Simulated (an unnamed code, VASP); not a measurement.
One calculation of Hf2N, two programs

```
CELL_PARAMETERS angstrom
-1.46446 1.46446 5.24316
1.46446 -1.46446 5.24316
1.46446 1.46446 -5.24316
ATOMIC_POSITIONS crystal
Hf 0.63222 0.63222 0.00000
Hf 0.36778 0.36778 0.00000
N 0.00000 0.00000 0.00000
```

Alike in both runs: functional PBE; k mesh 6 × 6 × 6; occupations gaussian, width 0.1 eV; no spin polarisation.

The unnamed code relaxed the structure, and its values are those at the end. VASP's run is a single point on that final structure, the one shown.

|  | VASP | unnamed code |
| --- | --- | --- |
| version | VASP 6.6.1 | unnamed code |
| potentials or method | VASP PAW PBE potentials, release 64 (Hf_pv, N), cutoff 520 eV | scalar-relativistic, plane waves, PAW |
| valence electrons in the cell | 25 | 57 |

```tsv
	VASP	unnamed code	unnamed code less VASP
gap on the k mesh at the Fermi level (eV)	none	none	-
pressure (GPa)	-1.1	0.2	+1.33
rms of the force components (eV/Å)	0.042	0.003	-0.0385
```

A gap of «none» marks a metal or a gap that the smearing closes. The functional is the same, so the differences come from potentials, cutoffs and numerics. VASP's potentials hold 25 valence electrons a cell and the unnamed code's 57, so a difference there can come from the potentials and not from the codes.

The k mesh is coarse, so the values compare programs but aren't converged. Neither program's run includes spin-orbit coupling.

Run times:

- unnamed code: 46 s of wall time on 1 thread of an Intel Xeon 6975P-C (Granite Rapids), started by `dft run input.yaml --threads 1 --pin off --max-ram 2560MiB --backend cpu --events-out ev --progress --plain --runs-dir out`.

Each time is that of a single run on a shared host, so it is rough. The unnamed code's time covers its whole relaxation, of 22 steps. The unnamed code was a development build.
